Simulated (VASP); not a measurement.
# Si23BO48 (a cell with a defect) in VASP: single point with PBEsol

Aim: the single point of Si23BO48 (a cell with a defect) with PBEsol.

Program: VASP 6.6.1. These are calculated values, not measurements. Logs are shortened: lines on timing, memory, paths and dates and some standing lists are left out, and cuts for length are marked.

## Step 1: The cell of the first run

The cell holds a defect, 72 atoms: a = 9.902 Å, b = 9.902 Å, c = 10.886 Å, α = 90.00°, β = 90.00°, γ = 120.00°.

## Step 2: Single point, PBEsol

Contents of INCAR:

```
SYSTEM = Si23BO48
PREC     = Accurate       ! precision mode
ENCUT    = 520            ! plane-wave cutoff, eV
EDIFF    = 1E-6           ! SCF threshold, eV
ISMEAR   = -1             ! smearing method
SIGMA    = 0.05           ! smearing width, eV
LREAL    = Auto         
LASPH    = .TRUE.         ! aspherical terms in the spheres
NELM     = 120            ! most SCF steps
ALGO     = Normal         ! electronic algorithm
ISIF     = 2              ! what is computed and relaxed
LWAVE    = .FALSE.        ! write WAVECAR
LCHARG   = .FALSE.        ! write CHGCAR
GGA      = PS             ! functional
NELECT   = 384.0        
NBANDS   = 234            ! bands
GGA_COMPAT= .FALSE.
```

Contents of KPOINTS:

```
Automatic mesh
0
G
  1 1 1
  0 0 0
```

Contents of POSCAR:

```
Si23BO48
1.0
    9.9016390000      0.0000000000      0.0000000000
   -4.9508190000      8.5750710000      0.0000000000
    0.0000000000      0.0000000000     10.8858800000
Si B O
23 1 48
Direct
    0.2380860000      0.9979770000      0.1680800000
    0.2345990000      0.0114610000      0.6583060000
    0.2353160000      0.4988600000      0.1681200000
    0.2391390000      0.4881280000      0.6575260000
    0.7460310000      0.0052820000      0.1695670000
    0.7330700000      0.9997910000      0.6666960000
    0.7280420000      0.4983720000      0.1706620000
    0.7408920000      0.5034760000      0.6669310000
    0.0116560000      0.2345700000      0.3420640000
    0.9978670000      0.2379920000      0.8323020000
    0.9998710000      0.7332040000      0.3336750000
    0.0052220000      0.7459300000      0.8308070000
    0.4882810000      0.2391960000      0.3428110000
    0.4988210000      0.2351880000      0.8322150000
    0.5036230000      0.7408800000      0.3334090000
    0.4982640000      0.7280420000      0.8296640000
    0.2607890000      0.2608100000      0.0001480000
    0.2653090000      0.7623840000      0.9991790000
    0.2638650000      0.7620220000      0.5006270000
    0.7624080000      0.2653550000      0.0012310000
    0.7621920000      0.2638770000      0.4996730000
    0.7649510000      0.7649930000      0.0001370000
    0.7669300000      0.7668610000      0.5002110000
    0.2616670000      0.2615440000      0.5001990000
    0.2044850000      0.1257030000      0.1036350000
    0.2078800000      0.1422350000      0.5978880000
    0.2001040000      0.6255990000      0.1024530000
    0.2131080000      0.6276610000      0.6036220000
    0.7167710000      0.1381750000      0.1098130000
    0.7010360000      0.1305310000      0.6063630000
    0.7052860000      0.6347110000      0.1082810000
    0.7093670000      0.6344790000      0.6062120000
    0.3671470000      0.0755270000      0.2749220000
    0.3683080000      0.0782120000      0.7662170000
    0.3731510000      0.5827320000      0.2685140000
    0.3709170000      0.5660380000      0.7670100000
    0.8802160000      0.0746290000      0.2737960000
    0.8615770000      0.0748870000      0.7756000000
    0.8633390000      0.5719680000      0.2750440000
    0.8754640000      0.5823380000      0.7709160000
    0.4102890000      0.2881770000      0.4481700000
    0.4220650000      0.2922000000      0.9375100000
    0.4277900000      0.7987330000      0.4381420000
    0.4239340000      0.7836040000      0.9382400000
    0.9214950000      0.2865170000      0.4404170000
    0.9242690000      0.3010390000      0.9362400000
    0.9281920000      0.7949480000      0.4393910000
    0.9277200000      0.7952420000      0.9410200000
    0.1423930000      0.2077770000      0.4024660000
    0.1255240000      0.2042990000      0.8967720000
    0.1306070000      0.7010490000      0.3938730000
    0.1380850000      0.7166570000      0.8906190000
    0.6279290000      0.2132640000      0.3966080000
    0.6255350000      0.2000550000      0.8980280000
    0.6346750000      0.7094090000      0.3941110000
    0.6347270000      0.7054020000      0.8919550000
    0.0784230000      0.3683280000      0.2341920000
    0.0754730000      0.3669630000      0.7254050000
    0.0749540000      0.8618060000      0.2248390000
    0.0746020000      0.8800550000      0.7265310000
    0.5660610000      0.3710170000      0.2333450000
    0.5827210000      0.3728920000      0.7317230000
    0.5824600000      0.8755660000      0.2295100000
    0.5717320000      0.8633330000      0.7252630000
    0.2921900000      0.4221510000      0.0626790000
    0.2882550000      0.4101340000      0.5522560000
    0.3009860000      0.9242700000      0.0641180000
    0.2865680000      0.9213030000      0.5599790000
    0.7836690000      0.4240020000      0.0621580000
    0.7989460000      0.4277880000      0.5622200000
    0.7952410000      0.9277540000      0.0593050000
    0.7949250000      0.9280360000      0.5611270000
```

Potentials or basis: VASP PAW PBE potentials, release 64 (Si, B, O).

Run with:

```
> cat potpaw_PBE.64/Si/POTCAR potpaw_PBE.64/B/POTCAR potpaw_PBE.64/O/POTCAR > POTCAR
> mpirun -np 1 vasp_gam > vasp.out
```

OUTCAR:

```text
SYSTEM = Si23BO48
   PREC = Accurate
   ENCUT = 520
   EDIFF = 1E-6
   ISMEAR = -1
   LREAL = Auto
   LASPH = .TRUE.
   NELM = 120
   ISIF = 2
   GGA = PS
   NELECT = 384.0

 ion  position               nearest neighbor table
   1  0.238  0.998  0.168-  33 1.61  25 1.62  59 1.62  67 1.63  11 3.08  18 3.09  13 3.09  17 3.10

   2  0.235  0.011  0.658-  26 1.59  68 1.63  60 1.64  34 1.64  14 3.09  12 3.10  19 3.14
   3  0.235  0.499  0.168-  57 1.61  35 1.62  65 1.62  27 1.63  18 3.08   9 3.09  17 3.09  15 3.11

   4  0.239  0.488  0.658-  66 1.59  58 1.63  28 1.64  36 1.65  10 3.09  16 3.11  19 3.11
   5  0.746  0.005  0.170-  37 1.62  63 1.62  29 1.62  71 1.63  15 3.08  22 3.09  20 3.10   9 3.10
[... 31 lines left out ...]
  22  0.765  0.765  0.000-  48 1.62  71 1.62  56 1.62  31 1.62  12 3.09   5 3.09   7 3.10  16 3.10

  23  0.767  0.767  0.500-  72 1.62  47 1.62  32 1.62  55 1.62  11 3.08   8 3.08   6 3.08  15 3.08

  24  0.262  0.262  0.500-  66 1.47  41 1.47  26 1.48  49 1.48
  25  0.204  0.126  0.104-   1 1.62  17 1.62
  26  0.208  0.142  0.598-  24 1.48   2 1.59
  27  0.200  0.626  0.102-  18 1.63   3 1.63
  28  0.213  0.628  0.604-  19 1.62   4 1.64
  29  0.717  0.138  0.110-  20 1.62   5 1.62
  30  0.701  0.131  0.606-   6 1.62  21 1.63
[... 40 lines left out ...]
  71  0.795  0.928  0.059-  22 1.62   5 1.63
  72  0.795  0.928  0.561-  23 1.62   6 1.62

  LATTYP: Found a hexagonal cell.
 ALAT       =     9.9016390000
 C/A-ratio  =     1.0994018263

  Lattice vectors:

 A1 = (   9.9016390000,   0.0000000000,   0.0000000000)
 A2 = (  -4.9508190000,   8.5750710000,   0.0000000000)
 A3 = (   0.0000000000,   0.0000000000,  10.8858800000)

Analysis of symmetry for initial positions (statically):
=====================================================================
 Subroutine PRICEL returns:
 Original cell was already a primitive cell.

 Routine SETGRP: Setting up the symmetry group for a
 hexagonal supercell.

 Subroutine GETGRP returns: Found  1 space group operations
 (whereof  1 operations were pure point group operations)
 out of a pool of 24 trial point group operations.

The static configuration has the point symmetry C_1 .

Analysis of symmetry for dynamics (positions and initial velocities):
=====================================================================
 Subroutine PRICEL returns:
 Original cell was already a primitive cell.

 Routine SETGRP: Setting up the symmetry group for a
 hexagonal supercell.

 Subroutine GETGRP returns: Found  1 space group operations
 (whereof  1 operations were pure point group operations)
 out of a pool of 24 trial point group operations.

The dynamic configuration has the point symmetry C_1 .

 Subroutine INISYM returns: Found  1 space group operations
 (whereof  1 operations are pure point group operations),
 and found     1 'primitive' translations

----------------------------------------------------------------------------------------

                                     Primitive cell

  volume of cell :     924.2902

  direct lattice vectors                    reciprocal lattice vectors
     9.901639000  0.000000000  0.000000000     0.100993381  0.058308549  0.000000000
    -4.950819000  8.575071000  0.000000000     0.000000000  0.116617110  0.000000000
     0.000000000  0.000000000 10.885880000     0.000000000  0.000000000  0.091862119

[... 153 lines left out ...]

 KPOINTS: Automatic mesh

Automatic generation of k-mesh.
 Grid dimensions read from file:
 generate k-points for:    1    1    1

 Generating k-lattice:

  Cartesian coordinates                     Fractional coordinates (reciprocal lattice)
     0.100993381  0.058308549  0.000000000     1.000000000 -0.000000000  0.000000000
     0.000000000  0.116617110  0.000000000     0.000000000  1.000000000  0.000000000
     0.000000000  0.000000000  0.091862119     0.000000000  0.000000000  1.000000000

  Length of vectors
     0.116617108  0.116617110  0.091862119

  Shift w.r.t. Gamma in fractional coordinates (k-lattice)
     0.000000000  0.000000000  0.000000000

 Subroutine IBZKPT returns following result:
 ===========================================

 Found      1 irreducible k-points:

 Following reciprocal coordinates:
            Coordinates               Weight
  0.000000  0.000000  0.000000      1.000000
   k-points           NKPTS =      1   k-points in BZ     NKDIM =      1   number of bands    NBANDS=    234
   number of dos      NEDOS =    301   number of ions     NIONS =     72
   total plane-waves  NPLWV = 537600
   dimension x,y,z NGX =    80 NGY =   80 NGZ =   84
   dimension x,y,z NGXF=   160 NGYF=  160 NGZF=  168
   ions per type =              23   1  48
   NGX,Y,Z   is equivalent  to a cutoff of  13.43, 13.43, 12.83 a.u.
   NGXF,Y,Z  is equivalent  to a cutoff of  26.86, 26.86, 25.66 a.u.
 SYSTEM =  Si23BO48
   PREC   = accura    normal or accurate (medium, high low for compatibility)
   ISTART =      0    job   : 0-new  1-cont  2-samecut
   ICHARG =      2    charge: 1-file 2-atom 10-const
   ISPIN  =      1    spin polarized calculation?
   LNONCOLLINEAR =      F non collinear calculations
   LSORBIT =      F    spin-orbit coupling
   LASPH  =      T    aspherical Exc in radial PAW
   ENCUT  =  520.0 eV  38.22 Ry    6.18 a.u.  18.41 18.41 20.24*2*pi/ulx,y,z
   NELM   =    120;   NELMIN=  2; NELMDL= -5     # of ELM steps
   EDIFF  = 0.1E-05   stopping-criterion for ELM
   LREAL  =      T    real-space projection
   EDIFFG = 0.1E-04   stopping-criterion for IOM
   NSW    =      0    number of steps for IOM
[... 5 lines left out ...]
   TEBEG  =    0.0;   TEEND  =   0.0 temperature during run
   PSTRESS=    0.0 pullay stress
   NELECT =     384.0000    total number of electrons
   NUPDOWN=      -1.0000    fix difference up-down
   EMIN   =  10.00;   EMAX   =-10.00  energy-range for DOS
   EFERMI =   0.00;   METHOD = LEGACY
   ISMEAR =    -1;   SIGMA  =   0.05  broadening in eV -4-tet -1-fermi 0-gaus
   EFERMI_NEDOS =   21; number of points for ismear=-14 and -15
   IALGO  =     38    algorithm
   IMIX   =      4    mixing-type and parameters
     AMIX     =   0.40;   BMIX     =  1.00
     AMIX_MAG =   1.60;   BMIX_MAG =  1.00
  volume/ion in A,a.u.               =      12.84        86.63
  Fermi-wavevector in a.u.,A,eV,Ry     =   1.221563  2.308419 20.302826  1.492216
  Thomas-Fermi vector in A             =   2.356741
   LORBIT       =      0    0 simple, 1 ext, 2 COOP (PROOUT), +10 PAW based schemes
   GGA     = PS    functional components
   LHFCALC =     F    Hartree Fock is set to
   AEXX    =    0.0000 exact exchange contribution
   IVDW    =     0    specifies the selected vdW correction
   LEPSILON=     F    determine dielectric tensor
   LRPA    =     F    only Hartree local field effects (RPA)
 non-spin polarized calculation
  energy-cutoff  :      520.00
  volume of cell :      924.29
 maximum number of plane-waves:     12459
 NGX is ok and might be reduce to    80

 number of electron     383.9999999 magnetization

 Free energy of the ion-electron system (eV)
  ---------------------------------------------------
  ext. energy  EPLUGINS =         0.00000000
  ---------------------------------------------------
  free energy    TOTEN  =      -587.82808754 eV

  energy without entropy =     -587.82808754  energy(sigma->0) =     -587.82808754

 E-fermi :   2.8837     XC(G=0):  -9.3116

 val. band max:        1.6255926226   @ k =   0.0000   0.0000   0.0000
 cond. band min:       6.4443975019   @ k =   0.0000   0.0000   0.0000
 fundamental gap:      4.8188048793
 Fermi energy:         2.8836671311

 k-point     1 :       0.0000    0.0000    0.0000
  band No.  band energies     occupation
      1     -18.5888      2.00000
      2     -18.1881      2.00000
      3     -18.1584      2.00000
      4     -18.1416      2.00000
      5     -18.1373      2.00000
      6     -18.0890      2.00000
[... 196 lines left out ...]
    203       9.3957      0.00000
    204       9.4305      0.00000
 [bands above 204 left out]

------------------------ aborting loop because EDIFF is reached ----------------------------------------

  FORCE on cell =-STRESS in cart. coord.  units (eV):
  Direction    XX          YY          ZZ          XY          YZ          ZX
  --------------------------------------------------------------------------------------
  -------------------------------------------------------------------------------------
  Total        7.1276119      8.5214057      7.7815594      1.1869355      0.0170670     -0.0568078
  in kB       12.3551002     14.7711214     13.4886617      2.0574503      0.0295842     -0.0984713
  external PRESSURE =      13.5382945 kB  Pullay stress =       0.0000000 kB

 VOLUME and BASIS-vectors are now :
 -----------------------------------------------------------------------------
  energy-cutoff  :      520.00
  volume of cell :      924.29
      direct lattice vectors                 reciprocal lattice vectors
     9.901639000  0.000000000  0.000000000     0.100993381  0.058308549  0.000000000
    -4.950819000  8.575071000  0.000000000     0.000000000  0.116617110  0.000000000
     0.000000000  0.000000000 10.885880000     0.000000000  0.000000000  0.091862119

 POSITION                                       TOTAL-FORCE (eV/Angst)
 -----------------------------------------------------------------------------------
     -2.58336      8.55772      1.82970        -0.010307     -0.008640     -0.000963
      2.26617      0.09828      7.16624         0.004659     -0.026993      0.009805
     -0.13975      4.27776      1.83013        -0.008615      0.004031     -0.004674
     -0.04877      4.18573      7.15775        -0.023563      0.015625      0.026790
      7.36078      0.04529      1.84589        -0.018762     -0.001489     -0.005077
      2.30881      8.57328      7.25757        -0.010127     -0.001698      0.002954
[... 64 lines left out ...]
      3.28105      7.95556      0.64559         0.009814      0.016676     -0.008520
      3.27652      7.95797      6.10836         0.005936      0.019370     -0.004065
 -----------------------------------------------------------------------------------
    total drift:                               -0.013953     -0.025935     -0.002311

  FREE ENERGIE OF THE ION-ELECTRON SYSTEM (eV)
  ---------------------------------------------------
  free  energy   TOTEN  =      -587.8280875364 eV

  energy  without entropy=     -587.8280875364  energy(sigma->0) =     -587.82808754
```

Run time: 10 min. Hardware: 1 thread of Intel Xeon 8259CL, shared host; peak memory 1 GiB.

What came out:

| Item | Value |
| --- | --- |
| Free energy | -587.8281 eV |
| Largest force | 0.068 eV/Å |

Forces in eV/Å, atoms in the order of the input:
```
Si  -0.010 -0.009 -0.001
Si   0.005 -0.027  0.010
Si  -0.009  0.004 -0.005
Si  -0.024  0.016  0.027
Si  -0.019 -0.001 -0.005
Si  -0.010 -0.002  0.003
Si  -0.008 -0.001  0.001
Si  -0.016  0.001  0.002
Si  -0.027 -0.009 -0.010
Si  -0.001 -0.014  0.002
Si   0.004 -0.012 -0.002
Si   0.009 -0.017  0.007
Si   0.028 -0.012 -0.026
Si   0.007 -0.006  0.004
Si   0.009 -0.014 -0.002
Si   0.005 -0.009  0.000
Si   0.003  0.005 -0.001
Si   0.010  0.008 -0.002
Si   0.006  0.012 -0.003
Si   0.001  0.012  0.003
Si   0.008  0.011  0.004
Si   0.006  0.010  0.000
Si   0.007  0.013  0.000
B    0.017  0.029  0.000
O   -0.020  0.001  0.000
O   -0.049  0.040 -0.024
O   -0.022 -0.002  0.006
O   -0.018 -0.015  0.019
O   -0.021 -0.001  0.000
O   -0.029  0.004 -0.002
O   -0.024  0.003  0.003
O   -0.022  0.002  0.003
O    0.026 -0.009  0.009
O    0.008 -0.038 -0.007
O    0.017 -0.021  0.000
O    0.007 -0.034 -0.011
O    0.028 -0.005  0.017
O    0.018 -0.017  0.009
O    0.015 -0.021  0.002
O    0.020 -0.017  0.006
O   -0.041  0.025  0.047
O    0.016  0.016  0.001
O    0.005  0.020  0.012
O    0.012  0.019  0.010
O    0.019  0.017 -0.004
O    0.012  0.018  0.008
O    0.012  0.015  0.003
O    0.010  0.018  0.008
O    0.058 -0.021  0.025
O    0.010 -0.017  0.001
O    0.018 -0.022  0.002
O    0.009 -0.019 -0.001
O   -0.005 -0.023 -0.020
O    0.009 -0.019 -0.009
O    0.012 -0.017 -0.003
O    0.015 -0.018 -0.004
O   -0.038 -0.011  0.008
O   -0.020  0.020 -0.010
O   -0.022  0.004 -0.008
O   -0.017  0.021 -0.018
O   -0.031 -0.011  0.011
O   -0.026  0.005  0.001
O   -0.024  0.008 -0.008
O   -0.024  0.002  0.000
O    0.005  0.022  0.000
O    0.041 -0.025 -0.044
O    0.009  0.020 -0.008
O    0.006  0.025  0.002
O    0.009  0.020 -0.011
O    0.013  0.014 -0.011
O    0.010  0.017 -0.009
O    0.006  0.019 -0.004
```

Caveat: the k points lie up to 0.73 Å⁻¹ apart; the cell carries a net charge on a neutralising background, which shifts energy and pressure; the cell is charged against a uniform background, so pressure and absolute levels hang on convention; the PAW data sets were made with another functional, which shifts forces and pressure a little.
